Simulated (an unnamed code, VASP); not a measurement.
**YHg: VASP beside the unnamed code**

```xyz
2
Lattice="3.6820 -0.0184 -0.0184 -0.0184 3.6820 -0.0184 -0.0184 -0.0184 3.6820" Properties=species:S:1:pos:R:3 pbc="T T T"
Y     1.8226    1.8226    1.8226
Hg    0.0000    0.0000    0.0000
```

Change from the starting cell: equal xy, yz and zx shear strains of -1 %.

Alike in both runs: task single point; functional LDA; k mesh 11 × 11 × 11; occupations fermi-dirac, width 0.08 eV; no spin polarisation.

```csv
,VASP,unnamed code
version,VASP 6.6.1,unnamed code
potentials or method,"VASP PAW LDA potentials, release 64 (Y_sv, Hg), cutoff 520 eV","all-electron LAPW, scalar-relativistic"
```

|  | VASP | unnamed code | unnamed code less VASP |
| --- | --- | --- | --- |
| pressure (GPa) | -3.3 | -3.5 | -0.19 |
| traceless stress, the component that is largest in VASP (GPa) | 0.36 | 0.35 | -0.010 |

LDA's correlation is that of Perdew and Zunger in VASP and of Perdew and Wang (1992) in the unnamed code. The unnamed code ran all-electron here, and VASP with PAW potentials.

Spin-orbit coupling is off throughout.

Run times:

- unnamed code: 71 s of wall time on 1 thread of an Arm Neoverse V2, started by `dft run input.yaml --threads 1 --pin off --max-ram 3072MiB --backend cpu --events-out ev --progress --plain --runs-dir out`.

Each time is that of a single run on a shared host, so it is rough. A time includes anything else that the run computed. The unnamed code was a development build.
